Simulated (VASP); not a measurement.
## Fe: single point with PBEsol

Fe:

```
Fe
1.0
     0.00000    2.40207    2.40207
     2.40207    0.00000    2.40207
     2.40207    2.40207    0.00000
Fe
2
Direct
  0.00000 0.00000 0.00000
  0.25000 0.25000 0.25000
```

```json
{
  "Program": "VASP 6.6.1",
  "Task": "single point",
  "Functional": "PBEsol",
  "Potentials or basis": "VASP PAW PBE potentials, release 64 (Fe)",
  "Cutoff": "600 eV",
  "k mesh": "20 × 20 × 20",
  "Occupations": "gaussian, width 0.1 eV",
  "Spin": "no spin polarisation",
  "Dipole correction": "no",
  "Further INCAR settings": "ALGO = Normal; EDIFF = 1e-06; NBANDS = 15"
}
```

The pressure is -1.8 GPa and the band gap on the k mesh is zero (band 8 reaches 4.14 eV, above the bottom of band 9 at 3.36 eV).

Levels at points of the mesh, in eV from the Fermi level:
```
           k point  band 6  band 7  band 8  band 9  band 10  band 11
(0.00, 0.00, 0.00)   -2.56   -0.41   -0.41   -0.41     1.33     1.33
(0.50, 0.00, 0.00)   -2.58   -1.12    0.20    0.20     1.06     1.06
(0.50, 0.50, 0.00)   -1.39   -0.77   -0.77    1.27     1.27     2.86
```

Run time: 54 s on 1 thread of Intel(R) Xeon(R) Platinum 8559C (Emerald Rapids), on a shared host, peak memory 0.24 GiB.

Caveat: the PAW data sets were made with another functional, which shifts forces and pressure a little; the run has no spin polarisation. Spin polarisation is off, so any magnetic state and its effect on volume and gap are missing.
